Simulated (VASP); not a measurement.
# B6N: single point with PBE

Crystal: B6N.

```
B N
1.0
    -2.04933    2.04933    3.11548
     2.04933   -2.04933    3.11548
     2.04933    2.04933   -3.11548
B N
6 1
Direct
  0.78828 0.78828 0.57656
  0.21172 0.21172 0.42344
  0.21172 0.78828 0.00000
  0.78828 0.21172 0.00000
  0.63219 0.63219 0.00000
  0.36781 0.36781 0.00000
  0.25000 0.75000 0.50000
```

The cell was generated, and may not be a known phase.

```json
{"Program": "VASP 6.6.1", "Task": "single point", "Functional": "PBE", "Potentials or basis": "VASP PAW PBE potentials, release 64 (B, N)", "Cutoff": "600 eV", "k mesh": "5 × 5 × 5", "Occupations": "gaussian, width 0.2 eV", "Spin": "no spin polarisation"}
```

| Item | Value |
| --- | --- |
| Pressure | 0.0 GPa |
| Largest force | 0.019 eV/Å |
| Band gap on the k mesh | zero (an odd number of electrons rules out a gap without spin polarisation) |

Forces on the atoms (eV/Å):
```
B   -0.009 -0.009  0.000
B    0.009  0.009  0.000
B   -0.009  0.009  0.000
B    0.009 -0.009  0.000
B    0.000  0.000  0.019
B    0.000  0.000 -0.019
N    0.000  0.000  0.000
```

Stress tensor (GPa, compression positive):
```
-0.16  0.00  0.00
 0.00 -0.16  0.00
 0.00  0.00  0.21
```

Levels at points of the mesh, in eV from the Fermi level:
| k point | band 8 | band 9 | band 10 | band 11 | band 12 | band 13 | band 14 | band 15 | band 16 | band 17 |
| --- | --- | --- | --- | --- | --- | --- | --- | --- | --- | --- |
| (0.00, 0.00, 0.00) | -6.02 | -3.31 | -2.55 | -2.55 | -2.40 | -0.31 | 1.64 | 3.96 | 4.07 | 4.07 |

It took 20 s on 1 thread of Intel Xeon 8481C (shared host), peak memory 0.19 GiB.

Caveat: the k points lie up to 0.37 Å⁻¹ apart, too coarse for converged energies and pressures of a metal; an odd number of electrons without spin polarisation forces a metal; a magnetic or distorted state may lie lower.
